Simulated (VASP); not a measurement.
# NaCl (Fm-3m) in VASP: single point with r2SCAN

Aim: the single point of NaCl with r2SCAN.

All numbers are computed with VASP 6.6.1; they aren't measurements. Logs are shortened: lines on timing, memory, paths and dates and some standing lists are left out, and cuts for length are marked.

## (1) The cell of the first run

Symmetry: Fm-3m, No. 225, cubic system. The conventional cell has a = 5.777 Å, b = 5.777 Å, c = 5.777 Å, α = 90.00°, β = 90.00°, γ = 90.00°. Na (site symmetry m-3m) has 6 Cl at 2.89 Å within 3.8 Å. Cl (site symmetry m-3m) has 6 Na at 2.89 Å within 3.8 Å.

## (2) Single point, r2SCAN

POSCAR reads:

```
NaCl
1.0
    2.8885381993      2.8885381993      0.0000000000
   -2.8885381993      2.8885381993      0.0000000000
    0.0000000000      2.8885381993      2.8885381993
Na Cl
1 1
Direct
    0.0000000000      0.0000000000      0.0000000000
    0.5000000000      0.5000000000      0.0000000000
```

INCAR.step1 reads:

```
  ALGO = Normal
  EDIFF = 1E-5
  ENCUT = 1250
  GGA = PE
  GGA_COMPAT = F
  ISMEAR = 0
  LASPH = T
  LCHARG = F
  LREAL = F
  LWAVE = T
  NBANDS = 15
  NELM = 120
  PREC = Accurate
  SIGMA = 0.01
```

INCAR.step2 reads:

```
  ALGO = Normal
  EDIFF = 1E-6
  ENCUT = 1250
  GGA_COMPAT = F
  ISIF = 2
  ISMEAR = 0
  ISTART = 1
  LASPH = T
  LCHARG = F
  LMIXTAU = T
  LREAL = F
  LWAVE = F
  METAGGA = R2SCAN
  NBANDS = 15
  NELM = 120
  PREC = Accurate
  SIGMA = 0.01
```

KPOINTS reads:

```
k-points
0
Gamma
  8 8 8
```

Potentials or basis: VASP PAW PBE potentials, release 64 (Na_sv, Cl).

The run is started by

```
$ cat potpaw_PBE.64/Na_sv/POTCAR potpaw_PBE.64/Cl/POTCAR > POTCAR
$ cp INCAR.step1 INCAR
$ mpirun -np 1 vasp_std > vasp.out
$ cp INCAR.step2 INCAR
$ mpirun -np 1 vasp_std > vasp.out
```

OUTCAR:

```text
EDIFF = 1E-6
   ENCUT = 1250
   ISIF = 2
   ISMEAR = 0
   ISTART = 1
   LASPH = T
   LREAL = F
   METAGGA = R2SCAN
   NELM = 120
   PREC = Accurate

 ion  position               nearest neighbor table
   1  0.000  0.000  0.000-
   2  0.500  0.500  0.000-

  LATTYP: Found a face centered cubic cell.
 ALAT       =     5.7770763986

  Lattice vectors:

 A1 = (   0.0000000000,   2.8885381993,   2.8885381993)
 A2 = (   2.8885381993,   0.0000000000,   2.8885381993)
 A3 = (   2.8885381993,   2.8885381993,   0.0000000000)

Analysis of symmetry for initial positions (statically):
=====================================================================
 Subroutine PRICEL returns:
 Original cell was already a primitive cell.

 Routine SETGRP: Setting up the symmetry group for a
 face centered cubic supercell.

 Subroutine GETGRP returns: Found 48 space group operations
 (whereof 48 operations were pure point group operations)
 out of a pool of 48 trial point group operations.

The static configuration has the point symmetry O_h .

Analysis of symmetry for dynamics (positions and initial velocities):
=====================================================================
 Subroutine PRICEL returns:
 Original cell was already a primitive cell.

 Routine SETGRP: Setting up the symmetry group for a
 face centered cubic supercell.

 Subroutine GETGRP returns: Found 48 space group operations
 (whereof 48 operations were pure point group operations)
 out of a pool of 48 trial point group operations.

The dynamic configuration has the point symmetry O_h .

 Subroutine INISYM returns: Found 48 space group operations
 (whereof 48 operations are pure point group operations),
 and found     1 'primitive' translations

----------------------------------------------------------------------------------------

                                     Primitive cell

  volume of cell :      48.2019

  direct lattice vectors                    reciprocal lattice vectors
     2.888538199  2.888538199  0.000000000     0.173097936  0.173097936 -0.173097936
    -2.888538199  2.888538199  0.000000000    -0.173097936  0.173097936 -0.173097936
     0.000000000  2.888538199  2.888538199     0.000000000  0.000000000  0.346195872

  length of vectors
     4.085009897  4.085009897  4.085009897     0.299814420  0.299814420  0.346195872

  position of ions in fractional coordinates (direct lattice)
     0.000000000  0.000000000  0.000000000
     0.500000000  0.500000000  0.000000000

  ion indices of the primitive-cell ions
   primitive index   ion index
                 1           1
                 2           2

----------------------------------------------------------------------------------------

 KPOINTS: k-points

Automatic generation of k-mesh.
 Grid dimensions read from file:
 generate k-points for:    8    8    8

 Generating k-lattice:

  Cartesian coordinates                     Fractional coordinates (reciprocal lattice)
     0.021637242  0.021637242 -0.021637242     0.125000000  0.000000000  0.000000000
    -0.021637242  0.021637242 -0.021637242     0.000000000  0.125000000  0.000000000
     0.000000000  0.000000000  0.043274484     0.000000000  0.000000000  0.125000000

  Length of vectors
     0.037476802  0.037476802  0.043274484

  Shift w.r.t. Gamma in fractional coordinates (k-lattice)
     0.000000000  0.000000000  0.000000000

 Subroutine IBZKPT returns following result:
 ===========================================

 Found     29 irreducible k-points:

 Following reciprocal coordinates:
            Coordinates               Weight
  0.000000  0.000000  0.000000      1.000000
  0.125000  0.000000  0.000000      8.000000
  0.250000  0.000000  0.000000      8.000000
  0.375000  0.000000  0.000000      8.000000
  0.500000  0.000000  0.000000      4.000000
  0.125000  0.125000  0.000000     12.000000
[... 16 lines left out ...]
  0.375000  0.250000  0.125000     48.000000
  0.500000  0.250000  0.125000     24.000000
 [... further k-points ...]
   k-points           NKPTS =     29   k-points in BZ     NKDIM =     29   number of bands    NBANDS=     15
   number of dos      NEDOS =    301   number of ions     NIONS =      2
   total plane-waves  NPLWV = 110592
   dimension x,y,z NGX =    48 NGY =   48 NGZ =   48
   dimension x,y,z NGXF=    96 NGYF=   96 NGZF=   96
   ions per type =               1   1
   NGX,Y,Z   is equivalent  to a cutoff of  19.53, 19.53, 19.53 a.u.
   NGXF,Y,Z  is equivalent  to a cutoff of  39.07, 39.07, 39.07 a.u.
 SYSTEM =  unknown system
   PREC   = accura    normal or accurate (medium, high low for compatibility)
   ISTART =      1    job   : 0-new  1-cont  2-samecut
   ICHARG =      0    charge: 1-file 2-atom 10-const
   ISPIN  =      1    spin polarized calculation?
   LNONCOLLINEAR =      F non collinear calculations
   LSORBIT =      F    spin-orbit coupling
   LASPH  =      T    aspherical Exc in radial PAW
   ENCUT  = 1250.0 eV  91.87 Ry    9.59 a.u.  11.78 11.78 11.78*2*pi/ulx,y,z
   NELM   =    120;   NELMIN=  2; NELMDL=  0     # of ELM steps
   EDIFF  = 0.1E-05   stopping-criterion for ELM
   LREAL  =      F    real-space projection
   EDIFFG = 0.1E-04   stopping-criterion for IOM
   NSW    =      0    number of steps for IOM
   IBRION =     -1    ionic relax: 0-MD 1-quasi-New 2-CG
   NFREE  =      0    steps in history (QN), initial steepest desc. (CG)
   ISIF   =      2    stress and relaxation
   ISYM   =      2    0-nonsym 1-usesym 2-fastsym
   POTIM  = 0.5000    time-step for ionic-motion
   TEBEG  =    0.0;   TEEND  =   0.0 temperature during run
   PSTRESS=    0.0 pullay stress
   NELECT =      16.0000    total number of electrons
   NUPDOWN=      -1.0000    fix difference up-down
   EMIN   =  10.00;   EMAX   =-10.00  energy-range for DOS
   EFERMI =   0.00;   METHOD = LEGACY
   ISMEAR =     0;   SIGMA  =   0.01  broadening in eV -4-tet -1-fermi 0-gaus
   EFERMI_NEDOS =   21; number of points for ismear=-14 and -15
   IALGO  =     38    algorithm
   IMIX   =      4    mixing-type and parameters
     AMIX     =   0.40;   BMIX     =  1.00
     AMIX_MAG =   1.60;   BMIX_MAG =  1.00
  volume/ion in A,a.u.               =      24.10       162.64
  Fermi-wavevector in a.u.,A,eV,Ry     =   1.133514  2.142030 17.481486  1.284853
  Thomas-Fermi vector in A             =   2.270216
   LORBIT       =      0    0 simple, 1 ext, 2 COOP (PROOUT), +10 PAW based schemes
   METAGGA = R2SCAN    functional components
   LHFCALC =     F    Hartree Fock is set to
   AEXX    =    0.0000 exact exchange contribution
   IVDW    =     0    specifies the selected vdW correction
   LEPSILON=     F    determine dielectric tensor
   LRPA    =     F    only Hartree local field effects (RPA)
 non-spin polarized calculation
 Gauss-broadening in eV      SIGMA  =   0.01
  energy-cutoff  :     1250.00
  volume of cell :       48.20
 maximum number of plane-waves:      4909
   NGX = 23   NGY = 23   NGZ = 23

 number of electron      16.0000002 magnetization

 Free energy of the ion-electron system (eV)
  ---------------------------------------------------
  ext. energy  EPLUGINS =         0.00000000
  ---------------------------------------------------
  free energy    TOTEN  =       -13.74355563 eV

  energy without entropy =      -13.74355563  energy(sigma->0) =      -13.74355563

 E-fermi :  -1.2930     XC(G=0):  -8.1846

 val. band max:       -1.3512610962   @ k =   0.0000   0.0000   0.0000
 cond. band min:       4.2628282279   @ k =   0.0000   0.0000   0.0000
 fundamental gap:      5.6140893241
 Fermi energy:        -1.2929986871

 k-point     1 :       0.0000    0.0000    0.0000
  band No.  band energies     occupation
      1     -52.5760      2.00000
      2     -22.9871      2.00000
      3     -22.9871      2.00000
      4     -22.9871      2.00000
      5     -14.4192      2.00000
      6      -1.3513      2.00000
      7      -1.3513      2.00000
      8      -1.3513      2.00000
      9       4.2628      0.00000
     10      10.3994      0.00000
     11      10.3994      0.00000
     12      10.3994      0.00000
     13      12.6062      0.00000
     14      12.6062      0.00000
     15      13.9300      0.00000

 k-point     2 :       0.1250    0.0000    0.0000
  band No.  band energies     occupation
      1     -52.5759      2.00000
      2     -22.9900      2.00000
      3     -22.9873      2.00000
      4     -22.9873      2.00000
      5     -14.3808      2.00000
      6      -1.6701      2.00000
      7      -1.3870      2.00000
      8      -1.3870      2.00000
      9       4.7250      0.00000
     10       9.8251      0.00000
     11      10.5841      0.00000
     12      10.5841      0.00000
     13      12.3233      0.00000
     14      12.3233      0.00000
     15      14.8611      0.00000

 k-point     3 :       0.2500    0.0000    0.0000
  band No.  band energies     occupation
      1     -52.5758      2.00000
      2     -22.9970      2.00000
      3     -22.9878      2.00000
      4     -22.9878      2.00000
      5     -14.2857      2.00000
      6      -2.3174      2.00000
      7      -1.4708      2.00000
      8      -1.4708      2.00000
      9       5.6802      0.00000
     10       9.1985      0.00000
     11      10.6618      0.00000
     12      10.6618      0.00000
     13      12.5059      0.00000
     14      12.5059      0.00000
     15      14.7862      0.00000

 k-point     4 :       0.3750    0.0000    0.0000
  band No.  band energies     occupation
      1     -52.5756      2.00000
      2     -23.0040      2.00000
      3     -22.9882      2.00000
      4     -22.9882      2.00000
      5     -14.1874      2.00000
      6      -2.8611      2.00000
      7      -1.5515      2.00000
      8      -1.5515      2.00000
      9       6.3183      0.00000
     10       9.3291      0.00000
     11      10.3685      0.00000
     12      10.3685      0.00000
     13      13.8240      0.00000
     14      13.8240      0.00000
     15      14.2981      0.00000
[... 307 lines left out ...]
 k-point    22 :       0.2500    0.2500    0.1250
  band No.  band energies     occupation
      1     -52.5757      2.00000
      2     -22.9980      2.00000
      3     -22.9908      2.00000
      4     -22.9886      2.00000
      5     -14.2224      2.00000
      6      -2.4526      2.00000
      7      -1.7664      2.00000
      8      -1.5737      2.00000
      9       6.5137      0.00000
     10       8.5884      0.00000
     11       9.8035      0.00000
     12      11.4196      0.00000
     13      11.8100      0.00000
     14      14.0193      0.00000
     15      17.1654      0.00000

 k-point    23 :       0.3750    0.2500    0.1250
  band No.  band energies     occupation
      1     -52.5755      2.00000
      2     -23.0015      2.00000
      3     -22.9922      2.00000
      4     -22.9894      2.00000
      5     -14.1483      2.00000
      6      -2.7167      2.00000
      7      -1.9619      2.00000
      8      -1.6690      2.00000
      9       7.2809      0.00000
     10       8.7309      0.00000
     11       9.1955      0.00000
     12      11.1409      0.00000
     13      12.9337      0.00000
     14      15.2259      0.00000
     15      15.7010      0.00000

 k-point    24 :       0.5000    0.2500    0.1250
  band No.  band energies     occupation
      1     -52.5755      2.00000
      2     -23.0030      2.00000
      3     -22.9925      2.00000
      4     -22.9900      2.00000
      5     -14.1171      2.00000
      6      -2.8231      2.00000
      7      -2.0306      2.00000
      8      -1.7168      2.00000
      9       7.4711      0.00000
     10       8.7865      0.00000
     11       9.3720      0.00000
     12      10.9569      0.00000
     13      13.5119      0.00000
     14      14.7942      0.00000
     15      15.7898      0.00000

 [... further k-points ...]

------------------------ aborting loop because EDIFF is reached ----------------------------------------

  FORCE on cell =-STRESS in cart. coord.  units (eV):
  Direction    XX          YY          ZZ          XY          YZ          ZX
  --------------------------------------------------------------------------------------
  -------------------------------------------------------------------------------------
  Total       -0.6138377     -0.6138377     -0.6138377      0.0000000      0.0000000      0.0000000
  in kB      -20.4032695    -20.4032695    -20.4032695      0.0000000      0.0000000      0.0000000
  external PRESSURE =     -20.4032695 kB  Pullay stress =       0.0000000 kB

 VOLUME and BASIS-vectors are now :
 -----------------------------------------------------------------------------
  energy-cutoff  :     1250.00
  volume of cell :       48.20
      direct lattice vectors                 reciprocal lattice vectors
     2.888538199  2.888538199  0.000000000     0.173097936  0.173097936 -0.173097936
    -2.888538199  2.888538199  0.000000000    -0.173097936  0.173097936 -0.173097936
     0.000000000  2.888538199  2.888538199     0.000000000  0.000000000  0.346195872

 POSITION                                       TOTAL-FORCE (eV/Angst)
 -----------------------------------------------------------------------------------
      0.00000      0.00000      0.00000         0.000000     -0.000000      0.000000
      0.00000      2.88854      0.00000        -0.000000      0.000000      0.000000
 -----------------------------------------------------------------------------------
    total drift:                                0.000000     -0.000000      0.000000

  FREE ENERGIE OF THE ION-ELECTRON SYSTEM (eV)
  ---------------------------------------------------
  free  energy   TOTEN  =       -13.7435556349 eV

  energy  without entropy=      -13.7435556349  energy(sigma->0) =      -13.74355563
```

Run time: 3.6 min. Hardware: 1 thread of Intel Xeon Platinum 8259CL at 2.50GHz (Skylake/Cascade Lake), shared host; peak memory 0.39 GiB.

What came out:

| Item | Value |
| --- | --- |
| Free energy | -13.7436 eV |
| Pressure | -2.0 GPa |
| Band gap on the k mesh | 5.61 eV |

Caveat: the PAW data sets were made with another functional, which shifts forces and pressure a little. A k mesh can miss the band edges.
